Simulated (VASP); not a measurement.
# MnPt2 (P-3m1) in VASP: settings compared, part 3 of 3

VASP 6.6.1.

## 6. Single point, PBE, collinear spin, ferromagnetic start

The input, INCAR:

```
ALGO = Normal ; EDIFF = 1E-6
ENCUT = 500 ; GGA = PE
GGA_COMPAT = False ; ISIF = 2
ISMEAR = 0 ; ISPIN = 2
LASPH = True ; LCHARG = False
LMAXMIX = 4 ; LORBIT = 11
LREAL = False ; LWAVE = False
MAGMOM = 4.21 0.41 0.41 ; NBANDS = 28
NELM = 200 ; PREC = Accurate
SIGMA = 0.1
```

The input, KPOINTS:

```
k-points
0
Gamma
  5 5 2
```

The input, POSCAR:

```
MnPt2
1.0
    2.8584044518      0.0000000000      0.0000000000
   -1.4292022259      2.4754508696      0.0000000000
    0.0000000000      0.0000000000      6.5325040000
Mn Pt
1 2
Direct
    0.0000000000      0.0000000000      0.0000000000
    0.3333333333      0.6666666667      0.6837940000
    0.6666666667      0.3333333333      0.3162060000
```

Potentials or basis: VASP PAW PBE potentials, release 64 (Mn_pv, Pt).

Launch:

```bash
$ cat potpaw_PBE.64/Mn_pv/POTCAR potpaw_PBE.64/Pt/POTCAR > POTCAR
$ mpirun -np 1 vasp_std > vasp.out
```

OUTCAR:

```text
EDIFF = 1E-6
   ENCUT = 500
   GGA = PE
   ISIF = 2
   ISMEAR = 0
   ISPIN = 2
   LASPH = True
   LORBIT = 11
   LREAL = False
   NELM = 200
   PREC = Accurate

 ion  position               nearest neighbor table
   1  0.000  0.000  0.000-   2 2.64   3 2.64   3 2.64   2 2.64   3 2.64   2 2.64
   2  0.333  0.667  0.684-   1 2.64   1 2.64   1 2.64   3 2.91   3 2.91   3 2.91
   3  0.667  0.333  0.316-   1 2.64   1 2.64   1 2.64   2 2.91   2 2.91   2 2.91

  LATTYP: Found a hexagonal cell.
 ALAT       =     2.8584044518
 C/A-ratio  =     2.2853672775

  Lattice vectors:

 A1 = (   2.8584044518,   0.0000000000,   0.0000000000)
 A2 = (  -1.4292022259,   2.4754508696,   0.0000000000)
 A3 = (   0.0000000000,   0.0000000000,   6.5325040000)

Analysis of symmetry for initial positions (statically):
=====================================================================
 Subroutine PRICEL returns:
 Original cell was already a primitive cell.

 Routine SETGRP: Setting up the symmetry group for a
 hexagonal supercell.

 Subroutine GETGRP returns: Found 12 space group operations
 (whereof 12 operations were pure point group operations)
 out of a pool of 24 trial point group operations.

The static configuration has the point symmetry D_3d.

Analysis of symmetry for dynamics (positions and initial velocities):
=====================================================================
 Subroutine PRICEL returns:
 Original cell was already a primitive cell.

 Routine SETGRP: Setting up the symmetry group for a
 hexagonal supercell.

 Subroutine GETGRP returns: Found 12 space group operations
 (whereof 12 operations were pure point group operations)
 out of a pool of 24 trial point group operations.

The dynamic configuration has the point symmetry D_3d.

Analysis of structural, dynamic, and magnetic symmetry:
=====================================================================
 Subroutine PRICEL returns:
 Original cell was already a primitive cell.

 Routine SETGRP: Setting up the symmetry group for a
 hexagonal supercell.

 Subroutine GETGRP returns: Found 12 space group operations
 (whereof 12 operations were pure point group operations)
 out of a pool of 24 trial point group operations.

The overall configuration has the point symmetry D_3d.

 Subroutine INISYM returns: Found 12 space group operations
 (whereof 12 operations are pure point group operations),
 and found     1 'primitive' translations

----------------------------------------------------------------------------------------

                                     Primitive cell

  volume of cell :      46.2230

  direct lattice vectors                    reciprocal lattice vectors
     2.858404452  0.000000000  0.000000000     0.349845523  0.201983407  0.000000000
    -1.429202226  2.475450870  0.000000000     0.000000000  0.403966814  0.000000000
     0.000000000  0.000000000  6.532504000     0.000000000  0.000000000  0.153080656

  length of vectors
     2.858404452  2.858404452  6.532504000     0.403966814  0.403966814  0.153080656

[... 59 lines left out ...]
   ISTART =      0    job   : 0-new  1-cont  2-samecut
   ICHARG =      2    charge: 1-file 2-atom 10-const
   ISPIN  =      2    spin polarized calculation?
   LNONCOLLINEAR =      F non collinear calculations
   LSORBIT =      F    spin-orbit coupling
   LASPH  =      T    aspherical Exc in radial PAW
   ENCUT  =  500.0 eV  36.75 Ry    6.06 a.u.   5.21  5.21 11.91*2*pi/ulx,y,z
   NELM   =    200;   NELMIN=  2; NELMDL= -5     # of ELM steps
   EDIFF  = 0.1E-05   stopping-criterion for ELM
   LREAL  =      F    real-space projection
   EDIFFG = 0.1E-04   stopping-criterion for IOM
   NSW    =      0    number of steps for IOM
   IBRION =     -1    ionic relax: 0-MD 1-quasi-New 2-CG
   NFREE  =      0    steps in history (QN), initial steepest desc. (CG)
   ISIF   =      2    stress and relaxation
   ISYM   =      2    0-nonsym 1-usesym 2-fastsym
   POTIM  = 0.5000    time-step for ionic-motion
   TEBEG  =    0.0;   TEEND  =   0.0 temperature during run
   PSTRESS=    0.0 pullay stress
   NELECT =      33.0000    total number of electrons
   NUPDOWN=      -1.0000    fix difference up-down
   EMIN   =  10.00;   EMAX   =-10.00  energy-range for DOS
   EFERMI =   0.00;   METHOD = LEGACY
   ISMEAR =     0;   SIGMA  =   0.10  broadening in eV -4-tet -1-fermi 0-gaus
   EFERMI_NEDOS =   21; number of points for ismear=-14 and -15
   IALGO  =     38    algorithm
   IMIX   =      4    mixing-type and parameters
     AMIX     =   0.40;   BMIX     =  1.00
     AMIX_MAG =   1.60;   BMIX_MAG =  1.00
  volume/ion in A,a.u.               =      15.41       103.98
  Fermi-wavevector in a.u.,A,eV,Ry     =   1.463166  2.764983 29.128095  2.140855
  Thomas-Fermi vector in A             =   2.579293
   LORBIT       =     11    0 simple, 1 ext, 2 COOP (PROOUT), +10 PAW based schemes
   GGA     = PE    functional components
   LHFCALC =     F    Hartree Fock is set to
   AEXX    =    0.0000 exact exchange contribution
   IVDW    =     0    specifies the selected vdW correction
   LEPSILON=     F    determine dielectric tensor
   LRPA    =     F    only Hartree local field effects (RPA)
 spin polarized calculation
 Gauss-broadening in eV      SIGMA  =   0.10
  energy-cutoff  :      500.00
  volume of cell :       46.22
 maximum number of plane-waves:      1188
 NGX is ok and might be reduce to    24

 number of electron      33.0000009 magnetization       4.2184805

 Free energy of the ion-electron system (eV)
  ---------------------------------------------------
  ext. energy  EPLUGINS =         0.00000000
  ---------------------------------------------------
  free energy    TOTEN  =       -21.49465197 eV

  energy without entropy =      -21.47498117  energy(sigma->0) =      -21.48481657

 E-fermi :   9.4247     XC(G=0): -12.8461

 val. band max:        9.4039320620   @ k =   0.0000   0.0000   0.5000
 cond. band min:       9.4338773944   @ k =   0.2000   0.2000   0.0000
 fundamental gap:      0.0299453324
 Fermi energy:         9.4247177890

 spin component 1

 k-point     1 :       0.0000    0.0000    0.0000
  band No.  band energies     occupation
      1     -40.3360      1.00000
      2     -40.3360      1.00000
      3     -40.3249      1.00000
      4       0.2608      1.00000
      5       2.6180      1.00000
      6       3.6997      1.00000
[... 299 lines left out ...]
     27      21.1986      0.00000
     28      22.2882      0.00000
 Fermi energy:         9.4247177890

 spin component 2

 k-point     1 :       0.0000    0.0000    0.0000
  band No.  band energies     occupation
      1     -36.4045      1.00000
      2     -36.2974      1.00000
      3     -36.2974      1.00000
      4       0.4865      1.00000
      5       2.7038      1.00000
      6       4.4486      1.00000
[... 299 lines left out ...]
     27      22.0994      0.00000
     28      22.7357      0.00000

------------------------ aborting loop because EDIFF is reached ----------------------------------------

  FORCE on cell =-STRESS in cart. coord.  units (eV):
  Direction    XX          YY          ZZ          XY          YZ          ZX
  --------------------------------------------------------------------------------------
  -------------------------------------------------------------------------------------
  Total        0.6829742      0.6829742     -0.9485546     -0.0000000      0.0000000      0.0000000
  in kB       23.6732117     23.6732117    -32.8787443     -0.0000000      0.0000000      0.0000000
  external PRESSURE =       4.8225597 kB  Pullay stress =       0.0000000 kB

 VOLUME and BASIS-vectors are now :
 -----------------------------------------------------------------------------
  energy-cutoff  :      500.00
  volume of cell :       46.22
      direct lattice vectors                 reciprocal lattice vectors
     2.858404452  0.000000000  0.000000000     0.349845523  0.201983407  0.000000000
    -1.429202226  2.475450870  0.000000000     0.000000000  0.403966814  0.000000000
     0.000000000  0.000000000  6.532504000     0.000000000  0.000000000  0.153080656

 POSITION                                       TOTAL-FORCE (eV/Angst)
 -----------------------------------------------------------------------------------
      0.00000      0.00000      0.00000         0.000000     -0.000000      0.000000
     -0.00000      1.65030      4.46689        -0.000000      0.000000     -0.010162
      1.42920      0.82515      2.06562        -0.000000     -0.000000      0.010162
 -----------------------------------------------------------------------------------
    total drift:                                0.000000     -0.000000     -0.000000

  FREE ENERGIE OF THE ION-ELECTRON SYSTEM (eV)
  ---------------------------------------------------
  free  energy   TOTEN  =       -21.4946519749 eV

  energy  without entropy=      -21.4749811671  energy(sigma->0) =      -21.48481657

 total charge

# of ion       s       p       d       tot
------------------------------------------
    1        0.325   6.266   4.953  11.544
    2        0.647   0.538   8.044   9.230
    3        0.647   0.538   8.044   9.230
--------------------------------------------------
tot          1.620   7.342  21.042  30.003

 magnetization (x)

# of ion       s       p       d       tot
------------------------------------------
    1        0.017   0.025   3.692   3.734
    2       -0.019  -0.003   0.175   0.154
    3       -0.019  -0.003   0.175   0.154
--------------------------------------------------
tot         -0.021   0.019   4.043   4.041
```

stdout:

```text
POSCAR found type information on POSCAR MnPt
 POSCAR found :  2 types and       3 ions
 scaLAPACK will be used
 LDA part: xc-table for (Slater+PW92), standard interpolation
 POSCAR, INCAR and KPOINTS ok, starting setup
 FFT: planning ... GRIDC
 FFT: planning ... GRID_SOFT
 FFT: planning ... GRID
 WAVECAR not read
 entering main loop
```

It took 33 s on 1 thread of Intel Xeon 8481C, shared host; peak memory 0.19 GiB.

Results:

| Quantity | Value |
| --- | --- |
| Free energy | -21.4947 eV |
| Pressure | 0.5 GPa |
| Largest force | 0.010 eV/Å |
| Net moment | 4.22 μB per cell |
| Site moments | Mn +3.73; Pt +0.15 μB |
| Valence electrons inside the program's atomic spheres | Mn 11.54; Pt 9.23 |

Forces in eV/Å, atoms in the order of the input:
```
Mn   0.000  0.000  0.000
Pt   0.000  0.000 -0.010
Pt   0.000  0.000  0.010
```

Stress tensor (GPa, compression positive):
```
 2.37  0.00  0.00
 0.00  2.37  0.00
 0.00  0.00 -3.29
```

Levels at points of the mesh, in eV from the Fermi level:
Spin up:
```tsv
k point	band 16	band 17	band 18	band 19	band 20	band 21
(0.00, 0.00, 0.00)	-1.49	-1.49	-0.91	-0.91	-0.72	-0.72
(0.00, 0.00, 0.50)	-1.69	-1.60	-1.60	-0.02	-0.02	0.37
```
Spin down:
```csv
k point,band 12,band 13,band 14,band 15,band 16,band 17,band 18,band 19
"(0.00, 0.00, 0.00)",-2.30,-1.78,-1.78,-0.83,-0.83,0.76,1.37,1.37
"(0.00, 0.00, 0.50)",-1.48,-1.48,-1.35,-1.35,0.33,0.61,1.43,1.43
```

Caveat: the k points lie up to 0.51 Å⁻¹ apart; spin-orbit coupling is left out, which moves the levels of the heavy elements.

## 7. Single point, PBE, collinear spin, ferromagnetic start

The input, INCAR:

```
PREC = Accurate ; ENCUT = 500
EDIFF = 1E-6 ; ISMEAR = 0
SIGMA = 0.1 ; LREAL = F
LASPH = T ; NELM = 200
ALGO = Normal ; ISIF = 2
LWAVE = F ; LCHARG = F
ISPIN = 2 ; MAGMOM = 4.21 0.41 0.41
LORBIT = 11 ; LMAXMIX = 4
GGA = PE ; ISYM = 0
NBANDS = 28 ; GGA_COMPAT = F
```

The input, KPOINTS:

```
Automatic mesh
0
Gamma
  6 1 1
```

POSCAR is that of step 6.

Potentials or basis: VASP PAW PBE potentials, release 64 (Mn_pv, Pt).

Launch:

```bash
$ cat potpaw_PBE.64/Mn_pv/POTCAR potpaw_PBE.64/Pt/POTCAR > POTCAR
$ mpirun -np 1 vasp_std > vasp.out
```

OUTCAR:

```text
PREC = Accurate
   ENCUT = 500
   EDIFF = 1E-6
   ISMEAR = 0
   LREAL = F
   LASPH = T
   NELM = 200
   ISIF = 2
   ISPIN = 2
   LORBIT = 11
   GGA = PE
   ISYM = 0

 ion  position               nearest neighbor table
   1  0.000  0.000  0.000-   2 2.64   3 2.64   3 2.64   2 2.64   3 2.64   2 2.64
   2  0.333  0.667  0.684-   1 2.64   1 2.64   1 2.64   3 2.91   3 2.91   3 2.91
   3  0.667  0.333  0.316-   1 2.64   1 2.64   1 2.64   2 2.91   2 2.91   2 2.91

IMPORTANT INFORMATION: All symmetrisations will be switched off!
NOSYMM: (Re-)initialisation of all symmetry stuff for point group C_1.

----------------------------------------------------------------------------------------

                                     Primitive cell
[... 419 lines left out ...]
    -1.429202226  2.475450870  0.000000000     0.000000000  0.403966814  0.000000000
     0.000000000  0.000000000  6.532504000     0.000000000  0.000000000  0.153080656

 POSITION                                       TOTAL-FORCE (eV/Angst)
 -----------------------------------------------------------------------------------
      0.00000      0.00000      0.00000         0.000032      0.000017     -0.000022
     -0.00000      1.65030      4.46689        -0.223023     -0.128763     -0.159962
      1.42920      0.82515      2.06562         0.222991      0.128746      0.159984
 -----------------------------------------------------------------------------------
    total drift:                               -0.000013     -0.000004      0.000336

  FREE ENERGIE OF THE ION-ELECTRON SYSTEM (eV)
  ---------------------------------------------------
  free  energy   TOTEN  =       -25.8439907312 eV

  energy  without entropy=      -25.8277455256  energy(sigma->0) =      -25.83586813

 total charge

# of ion       s       p       d       tot
------------------------------------------
    1        0.426   6.217   4.887  11.530
    2        0.846   0.456   7.910   9.212
    3        0.846   0.456   7.910   9.213
--------------------------------------------------
tot          2.118   7.129  20.708  29.955

 magnetization (x)

# of ion       s       p       d       tot
------------------------------------------
    1        0.013   0.014   3.165   3.192
    2       -0.029  -0.021  -0.263  -0.313
    3       -0.029  -0.021  -0.263  -0.313
--------------------------------------------------
tot         -0.045  -0.028   2.638   2.565
```

OSZICAR:

```text
N       E                     dE             d eps       ncg     rms          rms(c)
DAV:   1     0.267241427263E+03    0.26724E+03   -0.16700E+04   456   0.124E+03
DAV:   2    -0.166568948880E+02   -0.28390E+03   -0.26399E+03   452   0.336E+02
DAV:   3    -0.278528221166E+02   -0.11196E+02   -0.10938E+02   500   0.734E+01
DAV:   4    -0.279702096342E+02   -0.11739E+00   -0.11727E+00   516   0.734E+00
DAV:   5    -0.279723561424E+02   -0.21465E-02   -0.21464E-02   508   0.101E+00    0.201E+01
DAV:   6    -0.382984713015E+02   -0.10326E+02   -0.28289E+01   504   0.539E+01    0.462E+01
DAV:   7    -0.255211979515E+02    0.12777E+02   -0.15980E+01   524   0.522E+01    0.941E+00
DAV:   8    -0.257972408758E+02   -0.27604E+00   -0.14079E+00   492   0.889E+00    0.421E+00
DAV:   9    -0.258247409231E+02   -0.27500E-01   -0.15502E-01   516   0.253E+00    0.282E+00
DAV:  10    -0.258396126728E+02   -0.14872E-01   -0.49124E-02   516   0.175E+00    0.110E+00
DAV:  11    -0.258428566441E+02   -0.32440E-02   -0.10738E-02   528   0.863E-01    0.453E-01
DAV:  12    -0.258439207983E+02   -0.10642E-02   -0.23807E-03   500   0.416E-01    0.164E-01
DAV:  13    -0.258439837397E+02   -0.62941E-04   -0.25235E-04   508   0.126E-01    0.814E-02
DAV:  14    -0.258439837983E+02   -0.58596E-07   -0.53252E-05   512   0.661E-02    0.365E-02
DAV:  15    -0.258439921186E+02   -0.83203E-05   -0.26503E-05   504   0.489E-02    0.244E-02
DAV:  16    -0.258439908442E+02    0.12744E-05   -0.99920E-06   464   0.314E-02    0.142E-02
DAV:  17    -0.258439907312E+02    0.11307E-06   -0.20177E-06   360   0.133E-02
   1 F= -.25843991E+02 E0= -.25835868E+02  d E =-.162452E-01  mag=     2.6760
```

stdout:

```text
POSCAR found type information on POSCAR MnPt
 POSCAR found :  2 types and       3 ions
 scaLAPACK will be used
 LDA part: xc-table for (Slater+PW92), standard interpolation
 -----------------------------------------------------------------------------
|                                                                             |
|           W    W    AA    RRRRR   N    N  II  N    N   GGGG   !!!           |
|           W    W   A  A   R    R  NN   N  II  NN   N  G    G  !!!           |
|           W    W  A    A  R    R  N N  N  II  N N  N  G       !!!           |
|           W WW W  AAAAAA  RRRRR   N  N N  II  N  N N  G  GGG   !            |
|           WW  WW  A    A  R   R   N   NN  II  N   NN  G    G                |
|           W    W  A    A  R    R  N    N  II  N    N   GGGG   !!!           |
|                                                                             |
|     Your reciprocal lattice and k-lattice belong to different lattice       |
|     classes:                                                                |
|                                                                             |
|        The reciprocal lattice is hexagonal,                                 |
|        whereas your k-lattice is simple orthorhombic.                       |
|                                                                             |
|     Results are often still useful ...                                      |
|                                                                             |
 -----------------------------------------------------------------------------

 POSCAR, INCAR and KPOINTS ok, starting setup
 FFT: planning ... GRIDC
 FFT: planning ... GRID_SOFT
 FFT: planning ... GRID
 WAVECAR not read
 entering main loop
```

Wall time 18 s (1 thread of Intel Xeon 8481C, shared host); peak memory 0.19 GiB.

Results:

```yaml
Free_energy: -25.8440 eV
Pressure: -15.7 GPa
Largest_force: 0.303 eV/Å
Net_moment: 2.68 μB per cell
Site_moments: Mn +3.19; Pt -0.31 μB
Valence_electrons_inside_the_program's_atomic_spheres: Mn 11.53; Pt 9.21
```

Forces in eV/Å, atoms in the order of the input:
```
Mn   0.000  0.000  0.000
Pt  -0.223 -0.129 -0.160
Pt   0.223  0.129  0.160
```

Levels at points of the mesh, in eV from the Fermi level:
Spin up:
| k point | band 15 | band 16 | band 17 | band 18 | band 19 | band 20 | band 21 | band 22 |
| --- | --- | --- | --- | --- | --- | --- | --- | --- |
| (0.00, 0.00, 0.00) | -1.80 | -1.14 | -1.11 | -0.64 | -0.40 | -0.30 | -0.27 | 10.73 |
| (0.50, 0.00, 0.00) | 0.09 | 0.40 | 0.60 | 0.86 | 2.02 | 2.36 | 2.52 | 6.30 |
Spin down:
```
           k point  band 13  band 14  band 15  band 16  band 17  band 18
(0.00, 0.00, 0.00)    -1.73    -1.60    -0.87    -0.70     0.55     1.08
(0.50, 0.00, 0.00)     0.00     0.47     0.54     1.55     2.26     2.44
```

Caveat: the k points lie up to 2.20 Å⁻¹ apart, too coarse for converged energies, forces and pressures; spin-orbit coupling is left out, which moves the levels of the heavy elements.

## 8. Summary

```tsv
level	k mesh	cutoff (eV)	smearing	gap on the mesh (eV)	pressure (GPa)	moment (μB)	largest force (eV/Å)
PBE	3 × 3 × 1	500	methfessel-paxton 0.136057 eV	none	-3.3	3.66	0.45
PBE	3 × 3 × 1	500	methfessel-paxton 0.016 eV	none	-3.0	3.67	0.49
PBE+D3(BJ)	1 × 6 × 1	500	gaussian 0.1 eV	none	-21.8	2.67	0.30
r2SCAN	3 × 3 × 1	550	gaussian 0.1 eV	none	-4.5	3.67	0.23
PBE	5 × 5 × 2	500	gaussian 0.1 eV	none	0.5	4.22	0.01
PBE	6 × 1 × 1	500	gaussian 0.1 eV	none	-15.7	2.68	0.30
```

Alike in all rows: task single point; potentials or basis VASP PAW PBE potentials, release 64 (Mn_pv, Pt); spin collinear, ferromagnetic start; cell as given.

Caveats: all runs use coarse meshes; spin-orbit coupling is left out, which moves the levels of the heavy elements; the PAW data sets were made with another functional, which shifts forces and pressure a little (at least some runs).

Total energies depend on the potentials used, so only differences within one code and one set of settings carry meaning.

The gap in the log of VASP goes by the Fermi energy; the results here count the filled bands.